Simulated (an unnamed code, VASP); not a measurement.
**One calculation of BN, two programs**

```
B N
1.0
     0.00000    1.80349    1.80349
     1.80349    0.00000    1.80349
     1.80349    1.80349    0.00000
B N
1 1
Cartesian
  0.0000 0.0000 0.0000
  0.9017 0.9017 0.9017
```

Alike in both runs: functional PBE; dispersion D4; k mesh 8 × 8 × 8; no spin polarisation.

The unnamed code relaxed the structure, and its values are those at the end. VASP's run is a single point on that final structure, the one shown.

```csv
,VASP,unnamed code
version,VASP 6.6.1,unnamed code
potentials or method,"VASP PAW PBE potentials, release 64 (B, N), cutoff 600 eV","plane waves, PAW"
occupations,"gaussian, width 0.01 eV",fixed
valence electrons in the cell,8,8
```

|  | VASP | unnamed code | unnamed code less VASP |
| --- | --- | --- | --- |
| gap on the k mesh at the Fermi level (eV) | 4.47 | 4.48 | +0.012 |
| pressure (GPa) | 0.0 | 0.0 | +0.03 |
